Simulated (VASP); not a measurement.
# P in VASP: single point with BLYP

Aim: the single point of P with BLYP.

Everything below comes from runs of VASP 6.6.1. Logs are shortened: lines on timing, memory, paths and dates and some standing lists are left out, and cuts for length are marked.

## (1) The cell of the first run

The cell holds a single atom in a box, 1 atom: a = 14.000 Å, b = 14.400 Å, c = 14.800 Å, α = 90.00°, β = 90.00°, γ = 90.00°.

## (2) Single point, BLYP, collinear spin

The input, INCAR:

```
SYSTEM = P
PREC = Accurate
ENCUT = 400
EDIFF = 1E-6
ISMEAR = -1
SIGMA = 0.01
LREAL = .False.
LASPH = .True.
NELM = 200
ALGO = Normal
ISIF = 2
LWAVE = .False.
LCHARG = .False.
ISPIN = 2
MAGMOM = 1
LORBIT = 11
GGA = B5
ALDAX = 1.0
AGGAX = 1.0
AGGAC = 1.0
ALDAC = 0.0
ISYM = 0
NBANDS = 12
GGA_COMPAT = .False.
```

The input, KPOINTS:

```
regular mesh
0
Gamma
  1 1 1
  0 0 0
```

The input, POSCAR:

```
P
1.0
   14.0000000000      0.0000000000      0.0000000000
    0.0000000000     14.4000000000      0.0000000000
    0.0000000000      0.0000000000     14.8000000000
P
1
Direct
    0.5000000000      0.5000000000      0.5000000000
```

Potentials or basis: VASP PAW PBE potentials, release 64 (P).

Command:

```sh
> cat potpaw_PBE.64/P/POTCAR > POTCAR
> mpirun -np 1 vasp_gam > vasp.out
```

OUTCAR:

```text
SYSTEM = P
   PREC = Accurate
   ENCUT = 400
   EDIFF = 1E-6
   ISMEAR = -1
   LREAL = .False.
   LASPH = .True.
   NELM = 200
   ISIF = 2
   ISPIN = 2
   LORBIT = 11
   GGA = B5
   ISYM = 0

 ion  position               nearest neighbor table
   1  0.500  0.500  0.500-

IMPORTANT INFORMATION: All symmetrisations will be switched off!
NOSYMM: (Re-)initialisation of all symmetry stuff for point group C_1.

----------------------------------------------------------------------------------------

                                     Primitive cell

  volume of cell :    2983.6800

  direct lattice vectors                    reciprocal lattice vectors
    14.000000000  0.000000000  0.000000000     0.071428571  0.000000000  0.000000000
     0.000000000 14.400000000  0.000000000     0.000000000  0.069444444  0.000000000
     0.000000000  0.000000000 14.800000000     0.000000000  0.000000000  0.067567568

  length of vectors
    14.000000000 14.400000000 14.800000000     0.071428571  0.069444444  0.067567568

  position of ions in fractional coordinates (direct lattice)
     0.500000000  0.500000000  0.500000000

  ion indices of the primitive-cell ions
   primitive index   ion index
                 1           1

----------------------------------------------------------------------------------------

 KPOINTS: regular mesh

Automatic generation of k-mesh.
 Grid dimensions read from file:
 generate k-points for:    1    1    1

 Generating k-lattice:

  Cartesian coordinates                     Fractional coordinates (reciprocal lattice)
     0.071428571  0.000000000  0.000000000     1.000000000  0.000000000  0.000000000
     0.000000000  0.069444444  0.000000000     0.000000000  1.000000000  0.000000000
     0.000000000  0.000000000  0.067567568     0.000000000  0.000000000  1.000000000

  Length of vectors
     0.071428571  0.069444444  0.067567568

  Shift w.r.t. Gamma in fractional coordinates (k-lattice)
     0.000000000  0.000000000  0.000000000

 Subroutine IBZKPT returns following result:
 ===========================================

 Found      1 irreducible k-points:

 Following reciprocal coordinates:
            Coordinates               Weight
  0.000000  0.000000  0.000000      1.000000
   k-points           NKPTS =      1   k-points in BZ     NKDIM =      1   number of bands    NBANDS=     12
   number of dos      NEDOS =    301   number of ions     NIONS =      1
   total plane-waves  NPLWV = 903168
   dimension x,y,z NGX =    96 NGY =   96 NGZ =   98
   dimension x,y,z NGXF=   192 NGYF=  192 NGZF=  196
   ions per type =               1
   NGX,Y,Z   is equivalent  to a cutoff of  11.40, 11.08, 11.01 a.u.
   NGXF,Y,Z  is equivalent  to a cutoff of  22.80, 22.17, 22.02 a.u.
 SYSTEM =  P
   PREC   = accura    normal or accurate (medium, high low for compatibility)
   ISTART =      0    job   : 0-new  1-cont  2-samecut
   ICHARG =      2    charge: 1-file 2-atom 10-const
   ISPIN  =      2    spin polarized calculation?
   LNONCOLLINEAR =      F non collinear calculations
   LSORBIT =      F    spin-orbit coupling
   LASPH  =      T    aspherical Exc in radial PAW
   ENCUT  =  400.0 eV  29.40 Ry    5.42 a.u.  22.83 23.48 24.14*2*pi/ulx,y,z
   NELM   =    200;   NELMIN=  2; NELMDL= -5     # of ELM steps
   EDIFF  = 0.1E-05   stopping-criterion for ELM
   LREAL  =      F    real-space projection
   EDIFFG = 0.1E-04   stopping-criterion for IOM
   NSW    =      0    number of steps for IOM
   IBRION =     -1    ionic relax: 0-MD 1-quasi-New 2-CG
   NFREE  =      0    steps in history (QN), initial steepest desc. (CG)
   ISIF   =      2    stress and relaxation
   ISYM   =      0    0-nonsym 1-usesym 2-fastsym
   POTIM  = 0.5000    time-step for ionic-motion
   TEBEG  =    0.0;   TEEND  =   0.0 temperature during run
   PSTRESS=    0.0 pullay stress
   NELECT =       5.0000    total number of electrons
   NUPDOWN=      -1.0000    fix difference up-down
   EMIN   =  10.00;   EMAX   =-10.00  energy-range for DOS
   EFERMI =   0.00;   METHOD = LEGACY
   ISMEAR =    -1;   SIGMA  =   0.01  broadening in eV -4-tet -1-fermi 0-gaus
   EFERMI_NEDOS =   21; number of points for ismear=-14 and -15
   IALGO  =     38    algorithm
   IMIX   =      4    mixing-type and parameters
     AMIX     =   0.40;   BMIX     =  1.00
     AMIX_MAG =   1.60;   BMIX_MAG =  1.00
  volume/ion in A,a.u.               =    2983.68     20134.87
  Fermi-wavevector in a.u.,A,eV,Ry     =   0.194453  0.367462  0.514462  0.037812
  Thomas-Fermi vector in A             =   0.940288
   LORBIT       =     11    0 simple, 1 ext, 2 COOP (PROOUT), +10 PAW based schemes
   GGA     = B5    functional components
   LHFCALC =     F    Hartree Fock is set to
   AEXX    =    0.0000 exact exchange contribution
   IVDW    =     0    specifies the selected vdW correction
   LEPSILON=     F    determine dielectric tensor
   LRPA    =     F    only Hartree local field effects (RPA)
 spin polarized calculation
  energy-cutoff  :      400.00
  volume of cell :     2983.68
 maximum number of plane-waves:     27122
 NGX is ok and might be reduce to    90

 number of electron       5.0000000 magnetization       2.9999904

 Free energy of the ion-electron system (eV)
  ---------------------------------------------------
  ext. energy  EPLUGINS =         0.00000000
  ---------------------------------------------------
  free energy    TOTEN  =        -1.60528035 eV

  energy without entropy =       -1.60528035  energy(sigma->0) =       -1.60528035

 E-fermi :  -5.6377     XC(G=0):  -0.2250

 val. band max:       -5.8806395750   @ k =   0.0000   0.0000   0.0000
 cond. band min:      -3.8468081841   @ k =   0.0000   0.0000   0.0000
 fundamental gap:      2.0338313908
 Fermi energy:        -5.6377331702

 spin component 1

 k-point     1 :       0.0000    0.0000    0.0000
  band No.  band energies     occupation
      1     -14.4131      1.00000
      2      -5.8807      1.00000
      3      -5.8807      1.00000
      4      -5.8806      1.00000
      5      -0.3094      0.00000
      6       0.3801      0.00000
      7       0.5644      0.00000
      8       0.5950      0.00000
      9       0.6317      0.00000
     10       0.6707      0.00000
     11       0.7096      0.00000
     12       1.1899      0.00000
 Fermi energy:        -5.6377331702

 spin component 2

 k-point     1 :       0.0000    0.0000    0.0000
  band No.  band energies     occupation
      1     -12.1170      1.00000
      2      -3.8468      0.00000
      3      -3.8467      0.00000
      4      -3.8457      0.00000
      5      -0.0214      0.00000
      6       0.6042      0.00000
      7       0.7313      0.00000
      8       0.7410      0.00000
      9       0.7693      0.00000
     10       0.7893      0.00000
     11       0.8105      0.00000
     12       1.3951      0.00000

------------------------ aborting loop because EDIFF is reached ----------------------------------------

  FORCE on cell =-STRESS in cart. coord.  units (eV):
  Direction    XX          YY          ZZ          XY          YZ          ZX
  --------------------------------------------------------------------------------------
  -------------------------------------------------------------------------------------
  Total       -0.0013908     -0.0020077     -0.0013017      0.0000150     -0.0000976      0.0000534
  in kB       -0.0007468     -0.0010781     -0.0006990      0.0000080     -0.0000524      0.0000287
  external PRESSURE =      -0.0008413 kB  Pullay stress =       0.0000000 kB

 VOLUME and BASIS-vectors are now :
 -----------------------------------------------------------------------------
  energy-cutoff  :      400.00
  volume of cell :     2983.68
      direct lattice vectors                 reciprocal lattice vectors
    14.000000000  0.000000000  0.000000000     0.071428571  0.000000000  0.000000000
     0.000000000 14.400000000  0.000000000     0.000000000  0.069444444  0.000000000
     0.000000000  0.000000000 14.800000000     0.000000000  0.000000000  0.067567568

 POSITION                                       TOTAL-FORCE (eV/Angst)
 -----------------------------------------------------------------------------------
      7.00000      7.20000      7.40000        -0.000042     -0.000000      0.000040
 -----------------------------------------------------------------------------------
    total drift:                               -0.000042     -0.000000      0.000040

  FREE ENERGIE OF THE ION-ELECTRON SYSTEM (eV)
  ---------------------------------------------------
  free  energy   TOTEN  =        -1.6052803521 eV

  energy  without entropy=       -1.6052803521  energy(sigma->0) =       -1.60528035

 total charge

# of ion       s       p       d       tot
------------------------------------------
    1        1.147   1.191   0.000   2.339

 magnetization (x)

# of ion       s       p       d       tot
------------------------------------------
    1        0.029   1.191   0.000   1.220
```

Run time: 11 min. Hardware: 1 thread of Intel Xeon 8481C, shared host; peak memory 2 GiB.

Results:

```
Free energy                                           : -1.6053 eV
Pressure                                              : 0.0 GPa
Band gap on the k mesh                                : 2.03 eV
Net moment                                            : 3.00 μB per cell
Site moments                                          : P +1.22 μB
Valence electrons inside the program's atomic spheres : P 2.34
```

Caveat: the PAW data sets were made with another functional, which shifts forces and pressure a little.
